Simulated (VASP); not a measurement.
# SnSeS (P3m1) in VASP: further runs, part 2 of 2

VASP 6.6.1. Earlier steps stand in the parts before.

### Step 3. Single point, LDA

Contents of INCAR:

```
PREC = Accurate
ENCUT = 500
EDIFF = 1E-6
ISMEAR = 0
SIGMA = 0.01
LREAL = False
LASPH = True
NELM = 120
ALGO = Normal
ISIF = 2
LWAVE = False
LCHARG = True
GGA = CA
LELF = True
LVHAR = True
NBANDS = 20
GGA_COMPAT = False
```

Contents of KPOINTS:

```
Automatic mesh
0
Gamma
  5 5 3
```

Contents of POSCAR:

```
SnSeS
1.0
    3.7602030000      0.0000000000      0.0000000000
   -1.8801010000      3.2564310000      0.0000000000
    0.0000000000      0.0000000000      6.3640250000
Sn Se S
1 1 1
Direct
    0.3333333333      0.6666666667      0.0076460000
    0.0000000000      0.0000000000      0.7577100000
    0.6666666667      0.3333333333      0.2346450000
```

Potentials or basis: VASP PAW LDA potentials, release 64 (Sn_d, Se, S).

Run with:

```
$ cat potpaw_LDA.64/Sn_d/POTCAR potpaw_LDA.64/Se/POTCAR potpaw_LDA.64/S/POTCAR > POTCAR
$ mpirun -np 1 vasp_std > vasp.out
```

OUTCAR:

```text
PREC = Accurate
   ENCUT = 500
   EDIFF = 1E-6
   ISMEAR = 0
   LREAL = False
   LASPH = True
   NELM = 120
   ISIF = 2
   GGA = CA

 ion  position               nearest neighbor table
   1  0.333  0.667  0.008-   3 2.61   3 2.61   3 2.61   2 2.69   2 2.69   2 2.69
   2  0.000  0.000  0.758-   1 2.69   1 2.69   1 2.69
   3  0.667  0.333  0.235-   1 2.61   1 2.61   1 2.61

  LATTYP: Found a hexagonal cell.
 ALAT       =     3.7602030000
 C/A-ratio  =     1.6924684651

  Lattice vectors:

 A1 = (   3.7602030000,   0.0000000000,   0.0000000000)
 A2 = (  -1.8801010000,   3.2564310000,   0.0000000000)
 A3 = (   0.0000000000,   0.0000000000,   6.3640250000)

Analysis of symmetry for initial positions (statically):
=====================================================================
 Subroutine PRICEL returns:
 Original cell was already a primitive cell.

 Routine SETGRP: Setting up the symmetry group for a
 hexagonal supercell.

 Subroutine GETGRP returns: Found  6 space group operations
 (whereof  6 operations were pure point group operations)
 out of a pool of 24 trial point group operations.

The static configuration has the point symmetry C_3v.

Analysis of symmetry for dynamics (positions and initial velocities):
=====================================================================
 Subroutine PRICEL returns:
 Original cell was already a primitive cell.

 Routine SETGRP: Setting up the symmetry group for a
 hexagonal supercell.

 Subroutine GETGRP returns: Found  6 space group operations
 (whereof  6 operations were pure point group operations)
 out of a pool of 24 trial point group operations.

The dynamic configuration has the point symmetry C_3v.

 Subroutine INISYM returns: Found  6 space group operations
 (whereof  6 operations are pure point group operations),
 and found     1 'primitive' translations

----------------------------------------------------------------------------------------

                                     Primitive cell

  volume of cell :      77.9265

  direct lattice vectors                    reciprocal lattice vectors
     3.760203000  0.000000000  0.000000000     0.265943089  0.153542288  0.000000000
    -1.880101000  3.256431000  0.000000000     0.000000000  0.307084658  0.000000000
     0.000000000  0.000000000  6.364025000     0.000000000  0.000000000  0.157133261

  length of vectors
     3.760203000  3.760202472  6.364025000     0.307084615  0.307084658  0.157133261

  position of ions in fractional coordinates (direct lattice)
     0.333333333  0.666666667  0.007646000
     0.000000000  0.000000000  0.757710000
     0.666666667  0.333333333  0.234645000

  ion indices of the primitive-cell ions
   primitive index   ion index
                 1           1
                 2           2
                 3           3

----------------------------------------------------------------------------------------

 KPOINTS: Automatic mesh

Automatic generation of k-mesh.
 Grid dimensions read from file:
 generate k-points for:    5    5    3

 Generating k-lattice:

  Cartesian coordinates                     Fractional coordinates (reciprocal lattice)
     0.053188618  0.030708458  0.000000000     0.200000000 -0.000000000  0.000000000
     0.000000000  0.061416932  0.000000000     0.000000000  0.200000000  0.000000000
     0.000000000  0.000000000  0.052377754     0.000000000  0.000000000  0.333333333

  Length of vectors
     0.061416923  0.061416932  0.052377754

  Shift w.r.t. Gamma in fractional coordinates (k-lattice)
     0.000000000  0.000000000  0.000000000

 Subroutine IBZKPT returns following result:
 ===========================================

 Found     12 irreducible k-points:

 Following reciprocal coordinates:
            Coordinates               Weight
  0.000000  0.000000  0.000000      1.000000
  0.200000  0.000000  0.000000      6.000000
  0.400000  0.000000  0.000000      6.000000
  0.200000  0.200000  0.000000      6.000000
  0.400000  0.200000  0.000000      6.000000
  0.000000  0.000000  0.333333      2.000000
  0.200000  0.000000  0.333333      6.000000
  0.000000  0.200000  0.333333      6.000000
  0.400000  0.000000  0.333333      6.000000
  0.000000  0.400000  0.333333      6.000000
  0.200000  0.200000  0.333333     12.000000
  0.400000  0.200000  0.333333     12.000000
   k-points           NKPTS =     12   k-points in BZ     NKDIM =     12   number of bands    NBANDS=     20
   number of dos      NEDOS =    301   number of ions     NIONS =      3
   total plane-waves  NPLWV =  37632
   dimension x,y,z NGX =    28 NGY =   28 NGZ =   48
   dimension x,y,z NGXF=    56 NGYF=   56 NGZF=   96
   ions per type =               1   1   1
   NGX,Y,Z   is equivalent  to a cutoff of  12.38, 12.38, 12.54 a.u.
   NGXF,Y,Z  is equivalent  to a cutoff of  24.76, 24.76, 25.08 a.u.
 SYSTEM =  unknown system
   PREC   = accura    normal or accurate (medium, high low for compatibility)
   ISTART =      0    job   : 0-new  1-cont  2-samecut
   ICHARG =      2    charge: 1-file 2-atom 10-const
   ISPIN  =      1    spin polarized calculation?
   LNONCOLLINEAR =      F non collinear calculations
   LSORBIT =      F    spin-orbit coupling
   LASPH  =      T    aspherical Exc in radial PAW
   ENCUT  =  500.0 eV  36.75 Ry    6.06 a.u.   6.86  6.86 11.60*2*pi/ulx,y,z
   NELM   =    120;   NELMIN=  2; NELMDL= -5     # of ELM steps
   EDIFF  = 0.1E-05   stopping-criterion for ELM
   LREAL  =      F    real-space projection
   EDIFFG = 0.1E-04   stopping-criterion for IOM
   NSW    =      0    number of steps for IOM
   IBRION =     -1    ionic relax: 0-MD 1-quasi-New 2-CG
   NFREE  =      0    steps in history (QN), initial steepest desc. (CG)
   ISIF   =      2    stress and relaxation
   ISYM   =      2    0-nonsym 1-usesym 2-fastsym
   POTIM  = 0.5000    time-step for ionic-motion
   TEBEG  =    0.0;   TEEND  =   0.0 temperature during run
   PSTRESS=    0.0 pullay stress
   NELECT =      26.0000    total number of electrons
   NUPDOWN=      -1.0000    fix difference up-down
   EMIN   =  10.00;   EMAX   =-10.00  energy-range for DOS
   EFERMI =   0.00;   METHOD = LEGACY
   ISMEAR =     0;   SIGMA  =   0.01  broadening in eV -4-tet -1-fermi 0-gaus
   EFERMI_NEDOS =   21; number of points for ismear=-14 and -15
   IALGO  =     38    algorithm
   IMIX   =      4    mixing-type and parameters
     AMIX     =   0.40;   BMIX     =  1.00
     AMIX_MAG =   1.60;   BMIX_MAG =  1.00
  volume/ion in A,a.u.               =      25.98       175.29
  Fermi-wavevector in a.u.,A,eV,Ry     =   1.135458  2.145704 17.541502  1.289264
  Thomas-Fermi vector in A             =   2.272162
   LORBIT       =      0    0 simple, 1 ext, 2 COOP (PROOUT), +10 PAW based schemes
   GGA     = CA    functional components
   LHFCALC =     F    Hartree Fock is set to
   AEXX    =    0.0000 exact exchange contribution
   IVDW    =     0    specifies the selected vdW correction
   LEPSILON=     F    determine dielectric tensor
   LRPA    =     F    only Hartree local field effects (RPA)
 non-spin polarized calculation
 Gauss-broadening in eV      SIGMA  =   0.01
  energy-cutoff  :      500.00
  volume of cell :       77.93
 maximum number of plane-waves:      1991
 NGX is ok and might be reduce to    28
   NGX = 13   NGY = 13   NGZ = 23

 number of electron      26.0000002 magnetization

 Free energy of the ion-electron system (eV)
  ---------------------------------------------------
  ext. energy  EPLUGINS =         0.00000000
  ---------------------------------------------------
  free energy    TOTEN  =       -14.30584899 eV

  energy without entropy =      -14.30584899  energy(sigma->0) =      -14.30584899

 E-fermi :   3.6261     XC(G=0):  -9.4983

 val. band max:        3.5606135143   @ k =   0.0000   0.0000   0.3333
 cond. band min:       4.5065211645   @ k =   0.0000   0.4000   0.3333
 fundamental gap:      0.9459076503
 Fermi energy:         3.6260800055

 k-point     1 :       0.0000    0.0000    0.0000
  band No.  band energies     occupation
      1     -17.4851      2.00000
      2     -17.4851      2.00000
      3     -17.4480      2.00000
      4     -17.4287      2.00000
      5     -17.4287      2.00000
      6     -10.1274      2.00000
[... 12 lines left out ...]
     19      12.6596      0.00000
[... 237 lines left out ...]
      4     -17.4117      2.00000
      5     -17.4068      2.00000
      6      -8.1880      2.00000
[... 12 lines left out ...]
     19      12.3123      0.00000
     20      13.2129      0.00000

------------------------ aborting loop because EDIFF is reached ----------------------------------------

  FORCE on cell =-STRESS in cart. coord.  units (eV):
  Direction    XX          YY          ZZ          XY          YZ          ZX
  --------------------------------------------------------------------------------------
  -------------------------------------------------------------------------------------
  Total       -1.0933508     -1.0933506     -0.9032154     -0.0000002      0.0000000     -0.0000000
  in kB      -22.4794187    -22.4794143    -18.5702130     -0.0000035      0.0000000     -0.0000000
  external PRESSURE =     -21.1763487 kB  Pullay stress =       0.0000000 kB

 VOLUME and BASIS-vectors are now :
 -----------------------------------------------------------------------------
  energy-cutoff  :      500.00
  volume of cell :       77.93
      direct lattice vectors                 reciprocal lattice vectors
     3.760203000  0.000000000  0.000000000     0.265943089  0.153542288  0.000000000
    -1.880101000  3.256431000  0.000000000     0.000000000  0.307084658  0.000000000
     0.000000000  0.000000000  6.364025000     0.000000000  0.000000000  0.157133261

 POSITION                                       TOTAL-FORCE (eV/Angst)
 -----------------------------------------------------------------------------------
      0.00000      2.17095      0.04866        -0.000000     -0.000000     -0.015680
      0.00000      0.00000      4.82209        -0.000000      0.000000      0.090845
      1.88010      1.08548      1.49329         0.000000     -0.000000     -0.075166
 -----------------------------------------------------------------------------------
    total drift:                                0.000001      0.000000      0.000237

  FREE ENERGIE OF THE ION-ELECTRON SYSTEM (eV)
  ---------------------------------------------------
  free  energy   TOTEN  =       -14.3058489908 eV

  energy  without entropy=      -14.3058489908  energy(sigma->0) =      -14.30584899
```

OSZICAR:

```text
N       E                     dE             d eps       ncg     rms          rms(c)
DAV:   1     0.203929999882E+03    0.20393E+03   -0.12177E+04   504   0.148E+03
DAV:   2     0.937753777360E+01   -0.19455E+03   -0.18810E+03   524   0.382E+02
DAV:   3    -0.139449548068E+02   -0.23322E+02   -0.22852E+02   608   0.116E+02
DAV:   4    -0.147180855778E+02   -0.77313E+00   -0.77179E+00   568   0.228E+01
DAV:   5    -0.147352552629E+02   -0.17170E-01   -0.17168E-01   648   0.364E+00    0.671E+00
DAV:   6    -0.143473022802E+02    0.38795E+00   -0.75846E-01   740   0.887E+00    0.459E+00
DAV:   7    -0.143104162131E+02    0.36886E-01   -0.19197E-01   568   0.269E+00    0.150E+00
DAV:   8    -0.143061813357E+02    0.42349E-02   -0.17788E-02   664   0.118E+00    0.367E-01
DAV:   9    -0.143058416908E+02    0.33964E-03   -0.19783E-03   564   0.302E-01    0.126E-01
DAV:  10    -0.143058466348E+02   -0.49440E-05   -0.28266E-04   572   0.939E-02    0.568E-02
DAV:  11    -0.143058488878E+02   -0.22529E-05   -0.32573E-05   548   0.347E-02    0.206E-02
DAV:  12    -0.143058489908E+02   -0.10303E-06   -0.35860E-06   548   0.125E-02
   1 F= -.14305849E+02 E0= -.14305849E+02  d E =-.732988E-22
```

Run time: 19 s. Hardware: 1 thread of Intel Xeon Platinum 8488C (Sapphire Rapids), shared host; peak memory 0.16 GiB.

Results:

- Free energy: -14.3058 eV
- Pressure: -2.1 GPa
- Largest force: 0.091 eV/Å
- Band gap on the k mesh: 0.95 eV (least direct gap 1.20 eV)

Forces on the atoms (eV/Å):
```
Sn   0.000  0.000 -0.016
Se   0.000  0.000  0.091
S    0.000  0.000 -0.075
```

Levels at points of the mesh, in eV from the valence-band top:
```tsv
k point	band 11	band 12	band 13	band 14	band 15	band 16
(0.00, 0.00, 0.00)	-0.30	-0.04	-0.04	1.16	3.14	4.78
```

Caveat: spin-orbit coupling is left out, which moves the levels of the heavy elements; an odd mesh through Γ misses points on the zone boundary, where band edges can lie.
